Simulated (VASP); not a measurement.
# RuBr2 in VASP: a series of runs

RuBr2 is run at these levels: PBE, PBEsol, LDA, r2SCAN; tasks: relaxation of cell and atoms.

Program: VASP 6.6.1. These are calculated values, not measurements. Logs are shortened: lines on timing, memory, paths and dates and some standing lists are left out, and cuts for length are marked.

### Step 1. The cell of the first run

The cell holds a slab with vacuum, 3 atoms: a = 3.938 Å, b = 3.938 Å, c = 18.000 Å, α = 90.00°, β = 90.00°, γ = 120.00°.

### Step 2. Relaxation of cell and atoms, PBE

Contents of INCAR:

```
SYSTEM = RuBr2
ALGO     = Normal         ! electronic algorithm
DIPOL    = 0.5 0.5 0.500
EDIFF    = 1E-7           ! SCF threshold, eV
EDIFFG   = -0.005         ! ionic threshold
ENCUT    = 500            ! plane-wave cutoff, eV
GGA      = PE             ! functional
GGA_COMPAT= .False.      
IBRION   = 2              ! ionic algorithm
IDIPOL   = 3            
ISIF     = 3              ! what is computed and relaxed
ISMEAR   = -1             ! smearing method
LASPH    = .True.         ! aspherical terms in the spheres
LATTICE_CONSTRAINTS= .TRUE. .TRUE. .FALSE.
LCHARG   = .False.        ! write CHGCAR
LDIPOL   = .True.       
LREAL    = .False.        ! projectors in reciprocal space
LWAVE    = .False.        ! write WAVECAR
NELM     = 120            ! most SCF steps
NELMDL   = -8           
NELMIN   = 4            
NSW      = 80             ! ionic steps
PREC     = Accurate       ! precision mode
SIGMA    = 0.02           ! smearing width, eV
```

Contents of KPOINTS:

```
k-points
0
Gamma
  6 6 1
  0 0 0
```

Contents of POSCAR:

```
RuBr2
1.0
    3.9376770400      0.0000000000      0.0000000000
   -1.9688385200      3.4101283485      0.0000000000
    0.0000000000      0.0000000000     18.0000000000
Ru Br
1 2
Direct
    0.0000000000      0.0000000000      0.5000000000
    0.3333333333      0.6666666667      0.5888904402
    0.6666666667      0.3333333333      0.4111095598
```

Potentials or basis: VASP PAW PBE potentials, release 64 (Ru_pv, Br).

Launch:

```console
$ cat potpaw_PBE.64/Ru_pv/POTCAR potpaw_PBE.64/Br/POTCAR > POTCAR
$ mpirun -np 1 vasp_std > vasp.out
```

OUTCAR:

```text
SYSTEM = RuBr2
   EDIFF = 1E-7
   EDIFFG = -0.005
   ENCUT = 500
   GGA = PE
   IBRION = 2
   ISIF = 3
   ISMEAR = -1
   LASPH = .True.
   LREAL = .False.
   NELM = 120
   NELMDL = -8
   NELMIN = 4
   NSW = 80
   PREC = Accurate

 ion  position               nearest neighbor table
   1  0.000  0.000  0.500-   2 2.78   3 2.78   2 2.78   3 2.78   3 2.78   2 2.78
   2  0.333  0.667  0.589-   1 2.78   1 2.78   1 2.78
   3  0.667  0.333  0.411-   1 2.78   1 2.78   1 2.78

  LATTYP: Found a hexagonal cell.
 ALAT       =     3.9376770400
 C/A-ratio  =     4.5712230376

  Lattice vectors:

 A1 = (   3.9376770400,   0.0000000000,   0.0000000000)
 A2 = (  -1.9688385200,   3.4101283485,   0.0000000000)
 A3 = (   0.0000000000,   0.0000000000,  18.0000000000)

Analysis of symmetry for initial positions (statically):
=====================================================================
 Subroutine PRICEL returns:
 Original cell was already a primitive cell.

 Routine SETGRP: Setting up the symmetry group for a
 hexagonal supercell.

 Subroutine GETGRP returns: Found 12 space group operations
 (whereof 12 operations were pure point group operations)
 out of a pool of 24 trial point group operations.

The static configuration has the point symmetry D_3d.

Analysis of symmetry for dynamics (positions and initial velocities):
=====================================================================
 Subroutine PRICEL returns:
 Original cell was already a primitive cell.

 Routine SETGRP: Setting up the symmetry group for a
 hexagonal supercell.

 Subroutine GETGRP returns: Found 12 space group operations
 (whereof 12 operations were pure point group operations)
 out of a pool of 24 trial point group operations.

The dynamic configuration has the point symmetry D_3d.

 Subroutine INISYM returns: Found 12 space group operations
 (whereof 12 operations are pure point group operations),
 and found     1 'primitive' translations

----------------------------------------------------------------------------------------

                                     Primitive cell

  volume of cell :     241.7037

  direct lattice vectors                    reciprocal lattice vectors
     3.937677040  0.000000000  0.000000000     0.253956835  0.146622047  0.000000000
    -1.968838520  3.410128348  0.000000000     0.000000000  0.293244095  0.000000000
     0.000000000  0.000000000 18.000000000     0.000000000  0.000000000  0.055555556

  length of vectors
     3.937677040  3.937677040 18.000000000     0.293244095  0.293244095  0.055555556

  position of ions in fractional coordinates (direct lattice)
     0.000000000  0.000000000  0.500000000
     0.333333333  0.666666667  0.588890440
     0.666666667  0.333333333  0.411109560

  ion indices of the primitive-cell ions
   primitive index   ion index
                 1           1
                 2           2
                 3           3

----------------------------------------------------------------------------------------

 KPOINTS: k-points

Automatic generation of k-mesh.
 Grid dimensions read from file:
 generate k-points for:    6    6    1

 Generating k-lattice:

  Cartesian coordinates                     Fractional coordinates (reciprocal lattice)
     0.042326139  0.024437008  0.000000000     0.166666667  0.000000000  0.000000000
     0.000000000  0.048874016  0.000000000     0.000000000  0.166666667  0.000000000
     0.000000000  0.000000000  0.055555556     0.000000000  0.000000000  1.000000000

  Length of vectors
     0.048874016  0.048874016  0.055555556

  Shift w.r.t. Gamma in fractional coordinates (k-lattice)
     0.000000000  0.000000000  0.000000000
[... 20 lines left out ...]
   ions per type =               1   2
   NGX,Y,Z   is equivalent  to a cutoff of  12.67, 12.67, 12.93 a.u.
   NGXF,Y,Z  is equivalent  to a cutoff of  25.33, 25.33, 25.86 a.u.
 SYSTEM =  RuBr2
   PREC   = accura    normal or accurate (medium, high low for compatibility)
   ISTART =      0    job   : 0-new  1-cont  2-samecut
   ICHARG =      2    charge: 1-file 2-atom 10-const
   ISPIN  =      1    spin polarized calculation?
   LNONCOLLINEAR =      F non collinear calculations
   LSORBIT =      F    spin-orbit coupling
   LASPH  =      T    aspherical Exc in radial PAW
   ENCUT  =  500.0 eV  36.75 Ry    6.06 a.u.   7.18  7.18 32.82*2*pi/ulx,y,z
   NELM   =    120;   NELMIN=  4; NELMDL= -8     # of ELM steps
   EDIFF  = 0.1E-06   stopping-criterion for ELM
   LREAL  =      F    real-space projection
   EDIFFG = -.5E-02   stopping-criterion for IOM
   NSW    =     80    number of steps for IOM
   IBRION =      2    ionic relax: 0-MD 1-quasi-New 2-CG
   NFREE  =      1    steps in history (QN), initial steepest desc. (CG)
   ISIF   =      3    stress and relaxation
   ISYM   =      2    0-nonsym 1-usesym 2-fastsym
   POTIM  = 0.5000    time-step for ionic-motion
   TEBEG  =    0.0;   TEEND  =   0.0 temperature during run
   PSTRESS=    0.0 pullay stress
   NELECT =      28.0000    total number of electrons
   NUPDOWN=      -1.0000    fix difference up-down
   EMIN   =  10.00;   EMAX   =-10.00  energy-range for DOS
   EFERMI =   0.00;   METHOD = LEGACY
   ISMEAR =    -1;   SIGMA  =   0.02  broadening in eV -4-tet -1-fermi 0-gaus
   EFERMI_NEDOS =   21; number of points for ismear=-14 and -15
   IALGO  =     38    algorithm
   IMIX   =      4    mixing-type and parameters
     AMIX     =   0.40;   BMIX     =  1.00
     AMIX_MAG =   1.60;   BMIX_MAG =  1.00
  volume/ion in A,a.u.               =      80.57       543.70
  Fermi-wavevector in a.u.,A,eV,Ry     =   0.798055  1.508106  8.665449  0.636892
  Thomas-Fermi vector in A             =   1.904892
   LORBIT       =      0    0 simple, 1 ext, 2 COOP (PROOUT), +10 PAW based schemes
   GGA     = PE    functional components
   LHFCALC =     F    Hartree Fock is set to
   AEXX    =    0.0000 exact exchange contribution
   IVDW    =     0    specifies the selected vdW correction
   LEPSILON=     F    determine dielectric tensor
   LRPA    =     F    only Hartree local field effects (RPA)
 conjugate gradient relaxation of ions
 non-spin polarized calculation
  energy-cutoff  :      500.00
  volume of cell :      241.70
 maximum number of plane-waves:      6189
 NGX is ok and might be reduce to    30
   NGX = 15   NGY = 15   NGZ = 65

--------------------------------------- Ionic step        1  -------------------------------------------

 number of electron      28.0000011 magnetization

 Free energy of the ion-electron system (eV)
  ---------------------------------------------------
  ext. energy  EPLUGINS =         0.00000000
  ---------------------------------------------------
  free energy    TOTEN  =       -11.84361784 eV

  energy without entropy =      -11.84361782  energy(sigma->0) =      -11.84361783

------------------------ aborting loop because EDIFF is reached ----------------------------------------

  FORCE on cell =-STRESS in cart. coord.  units (eV):
  Direction    XX          YY          ZZ          XY          YZ          ZX
  --------------------------------------------------------------------------------------
  -------------------------------------------------------------------------------------
  Total       -5.0455548     -5.0455548     -6.3075180      0.0000000      0.0000000      0.0000000
  in kB      -33.4453837    -33.4453837    -41.8105385      0.0000000      0.0000000      0.0000000
  external PRESSURE =     -36.2337686 kB  Pullay stress =       0.0000000 kB
[... 92 lines left out ...]
  FREE ENERGIE OF THE ION-ELECTRON SYSTEM (eV)
  ---------------------------------------------------
  free  energy   TOTEN  =       -12.5635372101 eV

  energy  without entropy=      -12.5635372098  energy(sigma->0) =      -12.56353721

[... ionic steps 4 to 8 ...]

--------------------------------------- Ionic step        9  -------------------------------------------

 number of electron      28.0000008 magnetization

------------------------ aborting loop because EDIFF is reached ----------------------------------------
[... 32 lines left out ...]
--------------------------------------- Ionic step       10  -------------------------------------------

 number of electron      28.0000008 magnetization

 dipolmoment           0.000000      0.000000     -0.000000 electrons x Angstroem

------------------------ aborting loop because EDIFF is reached ----------------------------------------

  FORCE on cell =-STRESS in cart. coord.  units (eV):
  Direction    XX          YY          ZZ          XY          YZ          ZX
  --------------------------------------------------------------------------------------
  -------------------------------------------------------------------------------------
  Total        0.0054965      0.0054965      0.0098403      0.0000000     -0.0000000      0.0000000
  in kB        0.0395610      0.0395610      0.0708257      0.0000000     -0.0000000      0.0000000
  external PRESSURE =       0.0499826 kB  Pullay stress =       0.0000000 kB
[... 24 lines left out ...]
--------------------------------------- Ionic step       11  -------------------------------------------

 number of electron      28.0000008 magnetization

 dipolmoment           0.000000      0.000000      0.000000 electrons x Angstroem

 Free energy of the ion-electron system (eV)
  ---------------------------------------------------
  ext. energy  EPLUGINS =         0.00000000
  ---------------------------------------------------
  free energy    TOTEN  =       -12.76636395 eV

  energy without entropy =      -12.76636395  energy(sigma->0) =      -12.76636395

 E-fermi :  -1.2564     XC(G=0):  -3.5994

 val. band max:       -1.8030365420   @ k =   0.1667   0.0000   0.0000
 cond. band min:      -0.5830185183   @ k =   0.1667   0.0000   0.0000
 fundamental gap:      1.2200180237
 Fermi energy:        -1.2563709307

 k-point     1 :       0.0000    0.0000    0.0000
  band No.  band energies     occupation
      1     -43.7085      2.00000
      2     -43.7085      2.00000
      3     -43.6380      2.00000
      4     -18.5046      2.00000
      5     -17.5717      2.00000
      6      -7.5974      2.00000
[... 136 lines left out ...]
     17       4.7155      0.00000
     18       5.4740      0.00000

------------------------ aborting loop because EDIFF is reached ----------------------------------------

 vacuum level on the upper side and lower side of the slab       (xc-potential included)        -0.006        -0.006

  FORCE on cell =-STRESS in cart. coord.  units (eV):
  Direction    XX          YY          ZZ          XY          YZ          ZX
  --------------------------------------------------------------------------------------
  -------------------------------------------------------------------------------------
  Total        0.0064138      0.0064138     -0.0118107      0.0000000      0.0000000      0.0000000
  in kB        0.0461886      0.0461886     -0.0850537      0.0000000      0.0000000      0.0000000
  external PRESSURE =       0.0024412 kB  Pullay stress =       0.0000000 kB
[... 18 lines left out ...]
  FREE ENERGIE OF THE ION-ELECTRON SYSTEM (eV)
  ---------------------------------------------------
  free  energy   TOTEN  =       -12.7663639548 eV

  energy  without entropy=      -12.7663639548  energy(sigma->0) =      -12.76636395

 reached required accuracy - stopping structural energy minimisation

 vacuum level on the upper side and lower side of the slab         2.942         2.942
```

Run time: 4.6 min. Hardware: 1 thread of Intel Xeon Platinum 8488C (Sapphire Rapids), shared host; peak memory 0.37 GiB.

What came out:

```
Free energy                           : -12.7664 eV
Relaxed cell                          : a = 3.778 Å, b = 3.778 Å, c = 18.000 Å, α = 90.00°, β = 90.00°, γ = 120.00°
Space group after relaxing (to 0.1 Å) : P-3m1 (No. 164)
Energy gained by relaxing             : 307.6 meV/atom
Ionic steps                           : 11
Band gap on the k mesh                : 1.22 eV
```

Step by step:
```
step  energy change (eV)  largest force (eV/Å)  pressure (GPa)  volume (Å³)
   1              0.0000                1.9668           -3.62       241.70
   2             -0.7195                0.8406           -0.32       204.07
   3             -0.7199                0.7832           -0.14       203.03
   4             -0.7980                0.5961            0.01       206.67
   5             -0.9149                0.0892            0.45       217.77
   6             -0.9157                0.1713            0.50       218.95
   7             -0.9014                0.2304           -0.77       229.62
   8             -0.9227                0.0135            0.00       222.77
   9             -0.9227                0.0165            0.01       222.70
  10             -0.9227                0.0098            0.00       222.60
  11             -0.9227                0.0015            0.00       222.48
```

Final structure:
```
Ru Br
1.0
     3.77785    0.00000    0.00000
    -1.88893    3.27171    0.00000
     0.00000    0.00000   18.00000
Ru Br
1 2
Direct
  0.00000 0.00000 0.50000
  0.33333 0.66667 0.57290
  0.66667 0.33333 0.42710
```

Levels at points of the mesh, in eV from the valence-band top:
| k point | band 11 | band 12 | band 13 | band 14 | band 15 | band 16 | band 17 | band 18 |
| --- | --- | --- | --- | --- | --- | --- | --- | --- |
| (0.00, 0.00, 0.00) | -2.61 | -1.11 | -1.11 | -0.18 | 1.92 | 1.92 | 3.46 | 4.35 |
| (0.50, 0.00, 0.00) | -3.50 | -1.05 | -0.45 | -0.31 | 1.82 | 1.85 | 5.05 | 5.29 |

Caveat: the relaxation moved the vacuum too, so the length across it says nothing of the material.

(Continued in part 2 of 2.)
